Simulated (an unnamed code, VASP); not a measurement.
# Two plane-wave programs on AlFe3B

```xyz
5
Lattice="3.8223 0.0000 0.0000 0.0000 3.8223 0.0000 0.0000 0.0000 3.8223" Properties=species:S:1:pos:R:3 pbc="T T T"
Al    1.9112    1.9112    1.9112
Fe    1.9112    0.0000    0.0000
Fe    0.0000    1.9112    0.0000
Fe    0.0000    0.0000    1.9112
B     0.0000    0.0000    0.0000
```

Alike in both runs: task single point; functional PBE; k mesh 10 × 10 × 10; occupations gaussian, width 0.1 eV; collinear spin.

```csv
,VASP,unnamed code
version,VASP 6.6.1,unnamed code
potentials or method,"VASP PAW PBE potentials, release 64 (Al, Fe, B)","scalar-relativistic, plane waves, PAW"
plane-wave cutoff (eV),520,420
valence electrons in the cell,30,54
```

The unnamed code gave:

| Item | Value |
| --- | --- |
| gap on the k mesh at the Fermi level (eV) | none |
| pressure (GPa) | -1.3 |
| net moment per atom (μB) | 0.82 |
| size of the moment on the site where the two differ most (μB) | 1.38 |

Problem. Estimate VASP's values.

Solution. gap on the k mesh at the Fermi level (eV): none; pressure (GPa): -0.8; net moment per atom (μB): 0.82; size of the moment on the site where the two differ most (μB): 1.48.

Site moments also hang on the region over which each program counts them. A gap of «none» marks a metal or a gap that the smearing closes. VASP's potentials hold 30 valence electrons a cell and the unnamed code's 54, so a difference there can come from the potentials and not from the codes.

Cost of the runs:

- unnamed code: 34 s of wall time on 1 thread of an Arm Neoverse V1, started by `dft run input.yaml --threads 1 --pin off --max-ram 2560MiB --backend cpu --events-out ev --progress --plain --runs-dir out`.

Each time is that of a single run on a host shared with other jobs, which can slow it. A run may also have computed things that aren't shown. The unnamed code was a development build. These times show the scale of the cost.
